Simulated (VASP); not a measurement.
The system is MgCd2O3.

```
CELL_PARAMETERS angstrom
4.35639 0.00000 0.00000
0.00000 4.35639 0.00000
0.00000 0.00000 5.92184
ATOMIC_POSITIONS crystal
Mg 0.00000 0.00000 0.00000
Cd 0.00000 0.50000 0.00000
Cd 0.50000 0.00000 0.00000
O 0.50000 0.50000 0.40049
O 0.50000 0.50000 0.59951
O 0.50000 0.50000 0.00000
```

The cell was generated, and may not be a known phase.

| Item | Value |
| --- | --- |
| Program | VASP 6.6.1 |
| Task | relaxation of cell and atoms |
| Functional | PBE |
| Potentials or basis | VASP PAW PBE potentials, release 64 (Mg, Cd, O) |
| Cutoff | 600 eV |
| k mesh | 3 × 3 × 2 |
| Occupations | gaussian, width 0.15 eV |
| Spin | no spin polarisation |

At the start: pressure 33.2 GPa; volume 18.73 Å³/atom.

Q: How do energy, volume and symmetry change on relaxing?

A: Over 19 steps the energy falls by 796.3 meV/atom and the volume is 31.30 Å³/atom (+67.1 %); space group P4/mmm (No. 123, to 0.1 Å) before and after.

Step by step:
| step | energy change (eV) | largest force (eV/Å) | pressure (GPa) | volume (Å³) |
| --- | --- | --- | --- | --- |
| 1 | 0.0000 | 7.5558 | 33.22 | 112.39 |
| 2 | -1.1770 | 1.2086 | -4.84 | 187.72 |
| 3 | -1.6273 | 2.4773 | -3.09 | 174.73 |
| 4 | -1.9410 | 3.4751 | -1.47 | 165.36 |
| 5 | -2.5472 | 5.1140 | 7.05 | 137.22 |
| 6 | -4.4941 | 0.8177 | 0.77 | 170.12 |
| 7 | -4.5126 | 0.5984 | 0.78 | 166.83 |
| 8 | -4.5134 | 0.3553 | 0.77 | 167.45 |
| 9 | -4.5961 | 0.0360 | 0.60 | 171.24 |
| 10 | -4.7109 | 1.9398 | 0.59 | 182.57 |
| 11 | -4.7396 | 1.2023 | 0.24 | 183.98 |
| 12 | -4.7652 | 0.6887 | -0.69 | 188.21 |
| 13 | -4.7668 | 0.3584 | -0.52 | 187.40 |
| 14 | -4.7668 | 0.3196 | -0.51 | 187.31 |
| 15 | -4.7688 | 0.3042 | -0.47 | 187.38 |
| 16 | -4.7736 | 0.2536 | -0.37 | 187.59 |
| 17 | -4.7777 | 0.1378 | -0.16 | 187.98 |
| 18 | -4.7779 | 0.0803 | -0.07 | 187.72 |
| 19 | -4.7780 | 0.0304 | -0.09 | 187.78 |

Final structure:
```xyz
6
Lattice="5.1533 0.0000 0.0000 0.0000 5.1533 0.0000 0.0000 0.0000 7.0710" Properties=species:S:1:pos:R:3 pbc="T T T"
Mg    0.0000    0.0000    0.0000
Cd    0.0000    2.5767    0.0000
Cd    2.5767    0.0000    0.0000
O     2.5767    2.5767    2.9024
O     2.5767    2.5767    4.1686
O     2.5767    2.5767    0.0000
```

Caveat: the k points lie up to 0.44 Å⁻¹ apart in the final cell; the standard files for N, O and F lose accuracy on very short bonds; the volume moved by over 15 % at a fixed basis, so the end points are rough.

The PBE cell relaxation behind this (6 atoms in its input) took 10 min of wall time on one MPI rank of Intel Xeon (Emerald Rapids). The command was `mpirun -np 1 vasp_std > vasp.out`. The host was shared with other jobs, which can slow a run.
